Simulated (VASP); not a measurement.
# SnH2 (Fm-3m) in VASP: a series of runs

The runs below take SnH2 through single point, relaxation of cell and atoms, with PBE.

Program: VASP 6.6.1. These are calculated values, not measurements. Logs are shortened: lines on timing, memory, paths and dates and some standing lists are left out, and cuts for length are marked.

### Step 1. The cell of the first run

The structure is cubic, space group Fm-3m (No. 225). Conventional cell: a = 8.218 Å, b = 8.218 Å, c = 8.218 Å, α = 90.00°, β = 90.00°, γ = 90.00°. Within 3.8 Å of Sn (site symmetry m-3m) lie 12 H at 2.91 Å and 8 Sn at 3.56 Å. Within 2.7 Å of Sn (site symmetry -43m) lie 6 H at 2.05 Å. H (site symmetry mmm) has 2 Sn at 2.05 Å within 2.7 Å.

### Step 2. Single point, PBE

Contents of INCAR:

```
SYSTEM = SnH2
PREC = Accurate
ENCUT = 520
EDIFF = 1E-7
ISMEAR = 0
SIGMA = 0.1
LREAL = .FALSE.
LASPH = .TRUE.
NELM = 100
ALGO = Normal
ISIF = 2
LWAVE = .FALSE.
LCHARG = .FALSE.
GGA = PE
NBANDS = 34
```

Contents of KPOINTS:

```
regular mesh
0
G
  4 4 4
  0 0 0
```

Contents of POSCAR:

```
SnH2
1.0
    0.0000000000      4.1091956060      4.1091956060
    4.1091956060      0.0000000000      4.1091956060
    4.1091956060      4.1091956060      0.0000000000
Sn H
3 6
Direct
    0.0000000000      0.0000000000      0.0000000000
    0.7500000000      0.7500000000      0.7500000000
    0.2500000000      0.2500000000      0.2500000000
    0.5000000000      0.0000000000      0.0000000000
    0.0000000000      0.5000000000      0.0000000000
    0.0000000000      0.0000000000      0.5000000000
    0.0000000000      0.5000000000      0.5000000000
    0.5000000000      0.0000000000      0.5000000000
    0.5000000000      0.5000000000      0.0000000000
```

Potentials or basis: VASP PAW PBE potentials, release 64 (Sn_d, H).

Run with:

```
$ cat potpaw_PBE.64/Sn_d/POTCAR potpaw_PBE.64/H/POTCAR > POTCAR
$ mpirun -np 1 vasp_std > vasp.out
```

OUTCAR:

```text
SYSTEM = SnH2
   PREC = Accurate
   ENCUT = 520
   EDIFF = 1E-7
   ISMEAR = 0
   LREAL = .FALSE.
   LASPH = .TRUE.
   NELM = 100
   ISIF = 2
   GGA = PE

 ion  position               nearest neighbor table
   1  0.000  0.000  0.000-   2 3.56   2 3.56   2 3.56   2 3.56   3 3.56   3 3.56   3 3.56   3 3.56

   2  0.750  0.750  0.750-   4 2.05   5 2.05   6 2.05   7 2.05   8 2.05   9 2.05   1 3.56   1 3.56
                             1 3.56   1 3.56
   3  0.250  0.250  0.250-   4 2.05   5 2.05   6 2.05   7 2.05   8 2.05   9 2.05   1 3.56   1 3.56
                             1 3.56   1 3.56
   4  0.500  0.000  0.000-   2 2.05   3 2.05
   5  0.000  0.500  0.000-   2 2.05   3 2.05
   6  0.000  0.000  0.500-   2 2.05   3 2.05
   7  0.000  0.500  0.500-   2 2.05   3 2.05
   8  0.500  0.000  0.500-   2 2.05   3 2.05
   9  0.500  0.500  0.000-   2 2.05   3 2.05

  LATTYP: Found a face centered cubic cell.
 ALAT       =     8.2183912120

  Lattice vectors:

 A1 = (   0.0000000000,   4.1091956060,   4.1091956060)
 A2 = (   4.1091956060,   0.0000000000,   4.1091956060)
 A3 = (   4.1091956060,   4.1091956060,   0.0000000000)

Analysis of symmetry for initial positions (statically):
=====================================================================
 Subroutine PRICEL returns:
 Original cell was already a primitive cell.

 Routine SETGRP: Setting up the symmetry group for a
 face centered cubic supercell.

 Subroutine GETGRP returns: Found 48 space group operations
 (whereof 48 operations were pure point group operations)
 out of a pool of 48 trial point group operations.

The static configuration has the point symmetry O_h .

Analysis of symmetry for dynamics (positions and initial velocities):
=====================================================================
 Subroutine PRICEL returns:
 Original cell was already a primitive cell.

 Routine SETGRP: Setting up the symmetry group for a
 face centered cubic supercell.

 Subroutine GETGRP returns: Found 48 space group operations
 (whereof 48 operations were pure point group operations)
 out of a pool of 48 trial point group operations.

The dynamic configuration has the point symmetry O_h .

 Subroutine INISYM returns: Found 48 space group operations
 (whereof 48 operations are pure point group operations),
 and found     1 'primitive' translations

----------------------------------------------------------------------------------------

                                     Primitive cell

  volume of cell :     138.7716

  direct lattice vectors                    reciprocal lattice vectors
     0.000000000  4.109195606  4.109195606    -0.121678316  0.121678316  0.121678316
     4.109195606  0.000000000  4.109195606     0.121678316 -0.121678316  0.121678316
     4.109195606  4.109195606  0.000000000     0.121678316  0.121678316 -0.121678316

  length of vectors
     5.811280156  5.811280156  5.811280156     0.210753025  0.210753025  0.210753025

  position of ions in fractional coordinates (direct lattice)
     0.000000000  0.000000000  0.000000000
     0.750000000  0.750000000  0.750000000
     0.250000000  0.250000000  0.250000000
     0.500000000  0.000000000  0.000000000
     0.000000000  0.500000000  0.000000000
     0.000000000  0.000000000  0.500000000
     0.000000000  0.500000000  0.500000000
     0.500000000  0.000000000  0.500000000
     0.500000000  0.500000000  0.000000000

  ion indices of the primitive-cell ions
   primitive index   ion index
                 1           1
                 2           2
                 3           3
                 4           4
                 5           5
                 6           6
                 7           7
                 8           8
                 9           9

----------------------------------------------------------------------------------------

 KPOINTS: regular mesh

Automatic generation of k-mesh.
 Grid dimensions read from file:
 generate k-points for:    4    4    4

 Generating k-lattice:

  Cartesian coordinates                     Fractional coordinates (reciprocal lattice)
    -0.030419579  0.030419579  0.030419579     0.250000000  0.000000000  0.000000000
     0.030419579 -0.030419579  0.030419579     0.000000000  0.250000000  0.000000000
     0.030419579  0.030419579 -0.030419579     0.000000000  0.000000000  0.250000000

  Length of vectors
     0.052688256  0.052688256  0.052688256

  Shift w.r.t. Gamma in fractional coordinates (k-lattice)
     0.000000000  0.000000000  0.000000000

 Subroutine IBZKPT returns following result:
 ===========================================

 Found      8 irreducible k-points:

 Following reciprocal coordinates:
            Coordinates               Weight
  0.000000  0.000000  0.000000      1.000000
  0.250000  0.000000  0.000000      8.000000
  0.500000  0.000000  0.000000      4.000000
  0.250000  0.250000  0.000000      6.000000
  0.500000  0.250000  0.000000     24.000000
 -0.250000  0.250000  0.000000     12.000000
  0.500000  0.500000  0.000000      3.000000
 -0.250000  0.500000  0.250000      6.000000
   k-points           NKPTS =      8   k-points in BZ     NKDIM =      8   number of bands    NBANDS=     34
   number of dos      NEDOS =    301   number of ions     NIONS =      9
   total plane-waves  NPLWV = 110592
   dimension x,y,z NGX =    48 NGY =   48 NGZ =   48
   dimension x,y,z NGXF=    96 NGYF=   96 NGZF=   96
   ions per type =               3   6
   NGX,Y,Z   is equivalent  to a cutoff of  13.73, 13.73, 13.73 a.u.
   NGXF,Y,Z  is equivalent  to a cutoff of  27.46, 27.46, 27.46 a.u.
 SYSTEM =  SnH2
   PREC   = accura    normal or accurate (medium, high low for compatibility)
   ISTART =      0    job   : 0-new  1-cont  2-samecut
   ICHARG =      2    charge: 1-file 2-atom 10-const
   ISPIN  =      1    spin polarized calculation?
   LNONCOLLINEAR =      F non collinear calculations
   LSORBIT =      F    spin-orbit coupling
   LASPH  =      T    aspherical Exc in radial PAW
   ENCUT  =  520.0 eV  38.22 Ry    6.18 a.u.  10.81 10.81 10.81*2*pi/ulx,y,z
   NELM   =    100;   NELMIN=  2; NELMDL= -5     # of ELM steps
   EDIFF  = 0.1E-06   stopping-criterion for ELM
   LREAL  =      F    real-space projection
   EDIFFG = 0.1E-05   stopping-criterion for IOM
   NSW    =      0    number of steps for IOM
   IBRION =     -1    ionic relax: 0-MD 1-quasi-New 2-CG
   NFREE  =      0    steps in history (QN), initial steepest desc. (CG)
   ISIF   =      2    stress and relaxation
   ISYM   =      2    0-nonsym 1-usesym 2-fastsym
   POTIM  = 0.5000    time-step for ionic-motion
   TEBEG  =    0.0;   TEEND  =   0.0 temperature during run
   PSTRESS=    0.0 pullay stress
   NELECT =      48.0000    total number of electrons
   NUPDOWN=      -1.0000    fix difference up-down
   EMIN   =  10.00;   EMAX   =-10.00  energy-range for DOS
   EFERMI =   0.00;   METHOD = LEGACY
   ISMEAR =     0;   SIGMA  =   0.10  broadening in eV -4-tet -1-fermi 0-gaus
   EFERMI_NEDOS =   21; number of points for ismear=-14 and -15
   IALGO  =     38    algorithm
   IMIX   =      4    mixing-type and parameters
     AMIX     =   0.40;   BMIX     =  1.00
     AMIX_MAG =   1.60;   BMIX_MAG =  1.00
  volume/ion in A,a.u.               =      15.42       104.05
  Fermi-wavevector in a.u.,A,eV,Ry     =   1.149181  2.171637 17.968084  1.320617
  Thomas-Fermi vector in A             =   2.285852
   LORBIT       =      0    0 simple, 1 ext, 2 COOP (PROOUT), +10 PAW based schemes
   GGA     = PE    functional components
   LHFCALC =     F    Hartree Fock is set to
   AEXX    =    0.0000 exact exchange contribution
   IVDW    =     0    specifies the selected vdW correction
   LEPSILON=     F    determine dielectric tensor
   LRPA    =     F    only Hartree local field effects (RPA)
 non-spin polarized calculation
 Gauss-broadening in eV      SIGMA  =   0.10
  energy-cutoff  :      520.00
  volume of cell :      138.77
 maximum number of plane-waves:      3759
 NGX is ok and might be reduce to    48

 number of electron      48.0000009 magnetization

 Free energy of the ion-electron system (eV)
  ---------------------------------------------------
  ext. energy  EPLUGINS =         0.00000000
  ---------------------------------------------------
  free energy    TOTEN  =       -27.24083690 eV

  energy without entropy =      -27.22547794  energy(sigma->0) =      -27.23315742

 E-fermi :   4.1782     XC(G=0):  -8.5116

 val. band max:        4.1440982897   @ k =   0.2500   0.0000   0.0000
 cond. band min:       4.5184027888   @ k =  -0.2500   0.2500   0.0000
 fundamental gap:      0.3743044991
 Fermi energy:         4.1781780791

 k-point     1 :       0.0000    0.0000    0.0000
  band No.  band energies     occupation
      1     -18.0970      2.00000
      2     -18.0970      2.00000
      3     -18.0970      2.00000
      4     -18.0934      2.00000
      5     -18.0934      2.00000
      6     -17.4862      2.00000
[... 26 lines left out ...]
     33      12.4605      0.00000
     34      12.4605      0.00000

 k-point     2 :       0.2500    0.0000    0.0000
  band No.  band energies     occupation
      1     -18.0971      2.00000
      2     -18.0971      2.00000
      3     -18.0967      2.00000
      4     -18.0929      2.00000
      5     -18.0929      2.00000
      6     -17.4760      2.00000
[... 26 lines left out ...]
     33      10.6387      0.00000
     34      12.0072      0.00000
[... 183 lines left out ...]
     33      10.9392      0.00000
     34      10.9392      0.00000

 k-point     8 :      -0.2500    0.5000    0.2500
  band No.  band energies     occupation
      1     -18.0971      2.00000
      2     -18.0968      2.00000
      3     -18.0968      2.00000
      4     -18.0924      2.00000
      5     -18.0920      2.00000
      6     -17.4714      2.00000
[... 26 lines left out ...]
     33       9.8852      0.00000
     34      11.7100      0.00000

------------------------ aborting loop because EDIFF is reached ----------------------------------------

  FORCE on cell =-STRESS in cart. coord.  units (eV):
  Direction    XX          YY          ZZ          XY          YZ          ZX
  --------------------------------------------------------------------------------------
  -------------------------------------------------------------------------------------
  Total       -0.2124050     -0.2124050     -0.2124050     -0.0000000      0.0000000      0.0000000
  in kB       -2.4523070     -2.4523070     -2.4523070     -0.0000000      0.0000000      0.0000000
  external PRESSURE =      -2.4523070 kB  Pullay stress =       0.0000000 kB

 VOLUME and BASIS-vectors are now :
 -----------------------------------------------------------------------------
  energy-cutoff  :      520.00
  volume of cell :      138.77
      direct lattice vectors                 reciprocal lattice vectors
     0.000000000  4.109195606  4.109195606    -0.121678316  0.121678316  0.121678316
     4.109195606  0.000000000  4.109195606     0.121678316 -0.121678316  0.121678316
     4.109195606  4.109195606  0.000000000     0.121678316  0.121678316 -0.121678316

 POSITION                                       TOTAL-FORCE (eV/Angst)
 -----------------------------------------------------------------------------------
      0.00000      0.00000      0.00000        -0.000000      0.000000     -0.000000
      6.16379      6.16379      6.16379        -0.000000     -0.000000      0.000000
      2.05460      2.05460      2.05460         0.000000      0.000000     -0.000000
      0.00000      2.05460      2.05460        -0.000000      0.000000     -0.000000
      2.05460      0.00000      2.05460        -0.000000      0.000000     -0.000000
      2.05460      2.05460      0.00000        -0.000000      0.000000     -0.000000
      4.10920      2.05460      2.05460        -0.000000      0.000000     -0.000000
      2.05460      4.10920      2.05460        -0.000000      0.000000     -0.000000
      2.05460      2.05460      4.10920        -0.000000      0.000000     -0.000000
 -----------------------------------------------------------------------------------
    total drift:                               -0.000000     -0.000000      0.000000

  FREE ENERGIE OF THE ION-ELECTRON SYSTEM (eV)
  ---------------------------------------------------
  free  energy   TOTEN  =       -27.2408368956 eV

  energy  without entropy=      -27.2254779371  energy(sigma->0) =      -27.23315742
```

Wall time 1.7 min (1 thread of Oxide Virtual Turin-like, shared host); peak memory 0.27 GiB.

What came out:

* Free energy: -27.2408 eV
* Pressure: -0.2 GPa
* Band gap on the k mesh: zero (bands 24 and 25 overlap by 2.30 eV)

Caveat: spin-orbit coupling is left out, which moves the levels of the heavy elements.

### Step 3. Single point, PBE

This run uses another cell than the first one, of 17.67 Å³/atom.

Contents of INCAR:

```
SYSTEM = SnH2
ALGO     = Normal         ! electronic algorithm
EDIFF    = 1E-6           ! SCF threshold, eV
ENCUT    = 520            ! plane-wave cutoff, eV
GGA      = PE             ! functional
ISIF     = 2              ! what is computed and relaxed
ISMEAR   = 0              ! smearing method
LASPH    = .TRUE.         ! aspherical terms in the spheres
LCHARG   = .FALSE.        ! write CHGCAR
LREAL    = .FALSE.        ! projectors in reciprocal space
LWAVE    = .FALSE.        ! write WAVECAR
NBANDS   = 34             ! bands
NELM     = 60             ! most SCF steps
PREC     = Accurate       ! precision mode
SIGMA    = 0.1            ! smearing width, eV
```

Contents of KPOINTS:

```
k-points
0
G
  4 4 4
  0 0 0
```

POSCAR: that of step 2 with these lines changed.

```diff
@@ -2,5 +2,5 @@
 1.0
-    0.0000000000      4.1091956060      4.1091956060
-    4.1091956060      0.0000000000      4.1091956060
-    4.1091956060      4.1091956060      0.0000000000
+    0.0000000000      4.3001640200      4.3001640200
+    4.3001640200      0.0000000000      4.3001640200
+    4.3001640200      4.3001640200      0.0000000000
 Sn H
```

Potentials or basis: VASP PAW PBE potentials, release 64 (Sn_d, H).

Run with:

```
$ cat potpaw_PBE.64/Sn_d/POTCAR potpaw_PBE.64/H/POTCAR > POTCAR
$ mpirun -np 1 vasp_std > vasp.out
```

Wall time 1.9 min (1 thread of Oxide Virtual Turin-like, shared host); peak memory 0.28 GiB.

The run converged. Its results:

- Free energy: -26.9198 eV
- Pressure: -4.5 GPa
- Band gap on the k mesh: zero (bands 24 and 25 overlap by 1.60 eV)

Levels at points of the mesh, in eV from the Fermi level:
```csv
k point,band 21,band 22,band 23,band 24,band 25,band 26,band 27,band 28
"(0.00, 0.00, 0.00)",-4.72,-2.08,-2.08,-1.03,-1.03,-1.03,1.64,1.64
"(0.50, 0.00, 0.00)",-3.86,-3.86,-2.12,-1.19,0.57,0.57,2.13,4.40
"(0.50, 0.50, 0.00)",-4.06,-1.90,0.30,0.57,1.21,1.21,1.27,1.27
```

Caveat: the cell stands under tension; spin-orbit coupling is left out, which moves the levels of the heavy elements.

### Step 4. Relaxation of cell and atoms, PBE

This run uses another cell than the first one, of 17.67 Å³/atom.

Contents of INCAR:

```
SYSTEM = SnH2
PREC     = Accurate       ! precision mode
ENCUT    = 600            ! plane-wave cutoff, eV
EDIFF    = 1E-6           ! SCF threshold, eV
ISMEAR   = 0              ! smearing method
SIGMA    = 0.1            ! smearing width, eV
LREAL    = .FALSE.        ! projectors in reciprocal space
LASPH    = .TRUE.         ! aspherical terms in the spheres
NELM     = 100            ! most SCF steps
ALGO     = Normal         ! electronic algorithm
ISIF     = 3              ! what is computed and relaxed
LWAVE    = .FALSE.        ! write WAVECAR
LCHARG   = .FALSE.        ! write CHGCAR
GGA      = PE             ! functional
IBRION   = 2              ! ionic algorithm
NSW      = 90             ! ionic steps
EDIFFG   = -0.04          ! ionic threshold
```

Contents of KPOINTS:

```
Automatic mesh
0
G
  4 4 4
  0 0 0
```

POSCAR is that of step 3.

Run with:

```
$ cat potpaw_PBE.64/Sn_d/POTCAR potpaw_PBE.64/H/POTCAR > POTCAR
$ mpirun -np 1 vasp_std > vasp.out
```

It took 4.1 min on 1 thread of Oxide Virtual Turin-like, shared host; peak memory 0.33 GiB.

It converged, with:

- Free energy: -27.2438 eV
- Relaxed volume: 15.48 Å³/atom
- Relaxed cell: a = 5.819 Å, b = 5.819 Å, c = 5.819 Å, α = 60.00°, β = 60.00°, γ = 60.00°
- Space group after relaxing (to 0.1 Å): Fm-3m (No. 225)
- Energy gained by relaxing: 35.9 meV/atom
- Ionic steps: 3
- Pressure after relaxing: -0.3 GPa
- Band gap on the k mesh: zero (bands 24 and 25 overlap by 2.28 eV)

The path:
```tsv
step	energy change (eV)	largest force (eV/Å)	pressure (GPa)	volume (Å³)
1	0.0000	0.0000	-4.45	159.03
2	-0.2436	0.0000	-2.49	147.99
3	-0.3227	0.0000	-0.31	139.31
```

Final structure:
```xyz
9
Lattice="0.0000 4.1145 4.1145 4.1145 0.0000 4.1145 4.1145 4.1145 0.0000" Properties=species:S:1:pos:R:3 pbc="T T T"
Sn    0.0000    0.0000    0.0000
Sn    6.1717    6.1717    6.1717
Sn    2.0572    2.0572    2.0572
H     0.0000    2.0572    2.0572
H     2.0572    0.0000    2.0572
H     2.0572    2.0572    0.0000
H     4.1145    2.0572    2.0572
H     2.0572    4.1145    2.0572
H     2.0572    2.0572    4.1145
```

Levels at points of the mesh, in eV from the Fermi level:
```tsv
k point	band 20	band 21	band 22	band 23	band 24	band 25	band 26	band 27	band 28	band 29
(0.00, 0.00, 0.00)	-5.39	-5.39	-2.40	-2.40	-1.36	-1.36	-1.36	1.53	1.53	1.53
(0.50, 0.00, 0.00)	-4.76	-4.42	-4.42	-2.22	-1.09	0.51	0.51	2.45	4.22	4.59
(0.50, 0.50, 0.00)	-6.00	-4.35	-2.19	0.58	0.93	1.25	1.25	1.28	1.28	2.00
```

Caveat: spin-orbit coupling is left out, which moves the levels of the heavy elements.

### Step 5. The runs side by side

| task | cell | cutoff (eV) | gap on the mesh (eV) | pressure (GPa) |
| --- | --- | --- | --- | --- |
| single point | a = 5.811 Å, angles 60.0°, 9 atoms | 520 | none | -0.2 |
| single point | a = 6.081 Å, angles 60.0°, 9 atoms | 520 | none | -4.5 |
| relaxation of cell and atoms | relaxed from a = 6.081 Å, angles 60.0°, 9 atoms | 600 | none | -0.3 |

Alike in all rows: level PBE; potentials or basis VASP PAW PBE potentials, release 64 (Sn_d, H); no spin polarisation; k mesh 4 × 4 × 4; smearing gaussian 0.1 eV.

Caveats: spin-orbit coupling is left out, which moves the levels of the heavy elements; the cell stands under tension (at least some runs).

Total energies depend on the potentials used, so only differences within one code and one set of settings carry meaning.

The gap in the log of VASP goes by the Fermi energy; the results here count the filled bands.